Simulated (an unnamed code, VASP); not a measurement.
# One calculation of HfAl2N3, two programs

Contents of INCAR:

```
PREC     = Accurate       # precision mode
ENCUT    = 600            # plane-wave cutoff, eV
EDIFF    = 1E-7           # SCF threshold, eV
ISMEAR   = 0              # smearing method
SIGMA    = 0.1            # smearing width, eV
LREAL    = False          # projectors in reciprocal space
LASPH    = True           # aspherical terms in the spheres
NELM     = 80             # most SCF steps
ALGO     = Normal         # electronic algorithm
ISIF     = 3              # what is computed and relaxed
LWAVE    = False          # write WAVECAR
LCHARG   = False          # write CHGCAR
GGA      = PE             # functional
IBRION   = 2              # ionic algorithm
NSW      = 90             # ionic steps
EDIFFG   = -0.04          # ionic threshold
```

File KPOINTS:

```
Automatic mesh
0
Gamma
  6 6 1
```

File POSCAR:

```
HfAl2N3
1.0
    3.3980310500      0.0000000000      0.0000000000
   -1.6990155300      2.9427812100      0.0000000000
    0.0000000000      0.0000000000     16.3470875900
Hf Al N
2 4 6
Direct
    0.6666666700      0.3333333300      0.4997623400
    0.3333333300      0.6666666700      0.9997623400
    0.6666666700      0.3333333300      0.1664290000
    0.6666666700      0.3333333300      0.8330956700
    0.3333333300      0.6666666700      0.3330956700
    0.3333333300      0.6666666700      0.6664290000
    0.6666666700      0.3333333300      0.2935710000
    0.6666666700      0.3333333300      0.6269043300
    0.6666666700      0.3333333300      0.9602376600
    0.3333333300      0.6666666700      0.1269043300
    0.3333333300      0.6666666700      0.4602376600
    0.3333333300      0.6666666700      0.7935710000
```

Input for the unnamed code:

```yaml
crystal:
  lattice:
    - [3.39803105, 0.0, 0.0]
    - [-1.69901553, 2.94278121, 0.0]
    - [0.0, 0.0, 16.34708759]
  atoms:
    - { symbol: Hf, position: [0.66666667, 0.33333333, 0.49976234] }
    - { symbol: Hf, position: [0.33333333, 0.66666667, 0.99976234] }
    - { symbol: Al, position: [0.66666667, 0.33333333, 0.166429] }
    - { symbol: Al, position: [0.66666667, 0.33333333, 0.83309567] }
    - { symbol: Al, position: [0.33333333, 0.66666667, 0.33309567] }
    - { symbol: Al, position: [0.33333333, 0.66666667, 0.666429] }
    - { symbol: "N", position: [0.66666667, 0.33333333, 0.293571] }
    - { symbol: "N", position: [0.66666667, 0.33333333, 0.62690433] }
    - { symbol: "N", position: [0.66666667, 0.33333333, 0.96023766] }
    - { symbol: "N", position: [0.33333333, 0.66666667, 0.12690433] }
    - { symbol: "N", position: [0.33333333, 0.66666667, 0.46023766] }
    - { symbol: "N", position: [0.33333333, 0.66666667, 0.793571] }
basis:
  ecutwfc: 420
kpoints:
  mp_grid: { grid: [6, 6, 1] }
hamiltonian:
  xc: pbe
scf:
  occupations: { method: gaussian, width: 0.1 }
  lower_state_search: "off"
output:
  forces: true
  stress: true
  eigenvalues: true
relax:
  adjacent_minimum: "off"
  f_tol: 0.04
  max_steps: 70
  cell: { stress_tol: 0.4 }
```

Alike in both runs: task relaxation of cell and atoms; functional PBE; k mesh 6 × 6 × 1; occupations gaussian, width 0.1 eV; no spin polarisation.

```csv
,VASP,unnamed code
version,VASP 6.6.1,unnamed code
potentials or method,"VASP PAW PBE potentials, release 64 (Hf_pv, Al, N)","scalar-relativistic, plane waves, PAW"
plane-wave cutoff (eV),600,420
valence electrons in the cell,62,94
```

The unnamed code gave:

| Quantity | Value |
| --- | --- |
| gap on the k mesh at the Fermi level, each at its own relaxed structure (eV) | none |
| relaxed volume (Å³/atom) | 12.21 |
| relaxed length of the cell vector where the two differ most in proportion (Å) | 16.004 |

Task: Which values does VASP return?

Result: gap on the k mesh at the Fermi level, each at its own relaxed structure (eV): none; relaxed volume (Å³/atom): 12.15; relaxed length of the cell vector where the two differ most in proportion (Å): 15.977.

A gap of «none» marks a metal or a gap that the smearing closes. VASP's potentials hold 62 valence electrons a cell and the unnamed code's 94, so a difference there can come from the potentials and not from the codes.

The k mesh is coarse, so the values compare programs but aren't converged. Spin-orbit coupling is off throughout.

Run times:

|  | unnamed code | VASP |
| --- | --- | --- |
| wall time | 88 s | not given |
| run on | 1 thread | 1 core |
| processor | Intel Xeon at 2.5 GHz (Skylake/Cascade Lake) | AMD EPYC 7R13 (Zen 3) |
| launch command | `dft run input.yaml --threads 1 --pin off --max-ram 2560MiB --backend cpu --events-out ev --progress --plain --runs-dir out` | `mpirun -np 1 vasp_std > vasp.out` |

Each time is that of a single run on a shared host, so it is rough. The unnamed code's time covers its whole relaxation, of 7 steps. The unnamed code was a development build.
